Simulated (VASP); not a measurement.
Input of a VASP 6.6.1 run:

File INCAR:

```
SYSTEM = ZrO2
ALGO = Normal
EDIFF = 1E-6
EFERMI = MIDGAP
ENCUT = 640
GGA = PS
GGA_COMPAT = .False.
ISIF = 2
ISMEAR = 0
ISYM = 0
LASPH = .True.
LCHARG = .False.
LREAL = .False.
LWAVE = .False.
NELM = 120
PREC = Accurate
SIGMA = 0.03
```

File KPOINTS:

```
k-points
0
Gamma
  1 1 1
```

Contents of POSCAR:

```
ZrO2
1.0
   10.2974000000      0.0000000000      0.0000000000
    0.0000000000     10.4046000000      0.0000000000
   -0.8477618041      0.0000000000      5.2551587544
Zr O
16 32
Direct
    0.1416860000      0.2296010000      0.7178110000
    0.1403120000      0.7363990000      0.7047750000
    0.6334900000      0.2302330000      0.7025460000
    0.6346050000      0.7286150000      0.7031610000
    0.3604420000      0.4806890000      0.7797640000
    0.3630190000      0.9816700000      0.7853910000
    0.8626170000      0.4811870000      0.7878340000
    0.8644270000      0.9786050000      0.7969510000
    0.3618390000      0.2660260000      0.2932880000
    0.3660590000      0.7693130000      0.2912370000
    0.8625590000      0.2695500000      0.2863420000
    0.8650980000      0.7674200000      0.2829120000
    0.1387660000      0.0184100000      0.2108970000
    0.1411730000      0.5191020000      0.2169190000
    0.6387260000      0.0130620000      0.1996090000
    0.6389360000      0.5187100000      0.2144840000
    0.0353940000      0.0780940000      0.8410220000
    0.0303650000      0.5851050000      0.8486310000
    0.5351450000      0.0837400000      0.8498410000
    0.5371470000      0.5833630000      0.8445950000
    0.4712330000      0.3320590000      0.6531290000
    0.4690720000      0.8343940000      0.6538880000
    0.9682370000      0.3345350000      0.6621980000
    0.9642010000      0.8339070000      0.6465330000
    0.4665040000      0.4148980000      0.1546370000
    0.4628600000      0.9173900000      0.1473740000
    0.9645930000      0.4154820000      0.1641350000
    0.9696540000      0.9177700000      0.1466810000
    0.0346980000      0.1611430000      0.3405090000
    0.0388390000      0.6601510000      0.3423380000
    0.5369240000      0.1634700000      0.3462610000
    0.5367890000      0.6610550000      0.3409090000
    0.2279700000      0.3701730000      0.9772450000
    0.2243640000      0.8695290000      0.9760460000
    0.7256770000      0.3719570000      0.9789080000
    0.7219880000      0.8768960000      0.9752320000
    0.2762580000      0.1213050000      0.5242890000
    0.2787250000      0.6175610000      0.5215360000
    0.7731470000      0.1251800000      0.5199300000
    0.7714510000      0.6186590000      0.5116600000
    0.2783980000      0.1303090000      0.0201750000
    0.2754280000      0.6283320000      0.0271110000
    0.7744090000      0.1332940000      0.0277060000
    0.7749440000      0.6264320000      0.0241900000
    0.2267980000      0.3741390000      0.4786600000
    0.2257720000      0.8747670000      0.4790780000
    0.7227140000      0.3815830000      0.4819190000
    0.7237970000      0.8777380000      0.4767040000
```

Potentials or basis: VASP PAW PBE potentials, release 64 (Zr_sv, O).

Command:

```bash
$ cat potpaw_PBE.64/Zr_sv/POTCAR potpaw_PBE.64/O/POTCAR > POTCAR
$ mpirun -np 8 vasp_std > vasp.out
```

(1) Predict the band gap on the k mesh.

(2) Predict the largest force.

Answers

(1) 3.44 eV.

(2) 2.219 eV/Å.

Caveat: the k points lie up to 1.20 Å⁻¹ apart; the cell differs from its parent crystal (atoms moved at random); the PAW data sets were made with another functional, which shifts forces and pressure a little; an odd mesh through Γ misses points on the zone boundary, where band edges can lie.

Run time: the PBEsol single point behind this (48 atoms in its input) took 1.9 min on 8 MPI ranks of Intel Xeon Platinum 8488C (Sapphire Rapids). The host was shared with other jobs.
